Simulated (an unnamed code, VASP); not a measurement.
MgSe in VASP and in the unnamed code

The input INCAR:

```
SYSTEM = MgSe
ALGO     = Normal         ! electronic algorithm
EDIFF    = 1E-6           ! SCF threshold, eV
ENCUT    = 600            ! plane-wave cutoff, eV
GGA      = PE             ! functional
GGA_COMPAT= .False.      
ISIF     = 2              ! what is computed and relaxed
ISMEAR   = -1             ! smearing method
LASPH    = .True.         ! aspherical terms in the spheres
LCHARG   = .False.        ! write CHGCAR
LREAL    = .False.        ! projectors in reciprocal space
LWAVE    = .False.        ! write WAVECAR
NBANDS   = 16             ! bands
NELM     = 120            ! most SCF steps
PREC     = Accurate       ! precision mode
SIGMA    = 0.01           ! smearing width, eV
```

File KPOINTS:

```
k-points
0
Gamma
  7 7 4
  0 0 0
```

The input POSCAR:

```
MgSe
1.0
    4.2214672133      0.0000000000      0.0000000000
   -2.1107336067      3.6558978480      0.0000000000
    0.0000000000      0.0000000000      6.9530521866
Mg Se
2 2
Direct
    0.6666666667      0.3333333333      0.4983122400
    0.3333333333      0.6666666667      0.9983122400
    0.6666666667      0.3333333333      0.8766877600
    0.3333333333      0.6666666667      0.3766877600
```

Input for the unnamed code:

```yaml
crystal:
  lattice:
    - [4.2214672133, 0.0, 0.0]
    - [-2.1107336067, 3.655897848, 0.0]
    - [0.0, 0.0, 6.9530521866]
  atoms:
    - { symbol: Mg, position: [0.6666666667, 0.3333333333, 0.49831224] }
    - { symbol: Mg, position: [0.3333333333, 0.6666666667, 0.99831224] }
    - { symbol: Se, position: [0.6666666667, 0.3333333333, 0.87668776] }
    - { symbol: Se, position: [0.3333333333, 0.6666666667, 0.37668776] }
kpoints:
  mp_grid: { grid: [7, 7, 4] }
  band_path:
    path:
      - [0.0, 0.0, 0.0]
      - [0.5, 0.0, 0.0]
      - [0.3333333333, 0.3333333333, 0.0]
      - [0.0, 0.0, 0.0]
      - [0.0, 0.0, 0.5]
      - [0.5, 0.0, 0.5]
      - [0.3333333333, 0.3333333333, 0.5]
      - [0.0, 0.0, 0.5]
      - [0.5, 0.0, 0.5]
    npoints: 5
scf:
  occupations: { method: fermi_dirac, width: 0.01 }
hamiltonian:
  xc: pbe
  pseudopotentials: { kind: all_electron, lapw: { basis_error: 0.0005 } }
output:
  forces: true
  stress: true
  eigenvalues: true
```

Change from the starting cell: zz strain of +2 %.

Alike in both runs: task single point; functional PBE; k mesh 7 × 7 × 4; occupations fermi-dirac, width 0.01 eV; no spin polarisation.

```csv
,VASP,unnamed code
version,VASP 6.6.1,unnamed code
potentials or method,"VASP PAW PBE potentials, release 64 (Mg, Se), cutoff 600 eV","all-electron LAPW, scalar-relativistic"
```

|  | VASP | unnamed code | unnamed code less VASP |
| --- | --- | --- | --- |
| gap on the k mesh at the Fermi level (eV) | 2.60 | 2.61 | +0.003 |
| pressure (GPa) | 0.2 | 0.2 | +0.05 |
| traceless stress, the component that is largest in VASP (GPa) | -1.03 | -1.03 | +0.001 |
| rms of the force components (eV/Å) | 0.063 | 0.063 | -0.0003 |

Atom by atom the forces differ by 0.000 eV/Å (rms over components). The unnamed code ran all-electron here, and VASP with PAW potentials.

Time and hardware:

- unnamed code: 60 s of wall time on 1 thread of an Arm Neoverse V1, started by `dft run input.yaml --threads 1 --pin off --max-ram 6144MiB --backend cpu --events-out ev --progress --plain --runs-dir out`.

Each run was timed once on a host shared with other jobs, which can slow it. A run may also have computed things that aren't shown. The unnamed code was a development build. These times show the scale of the cost.
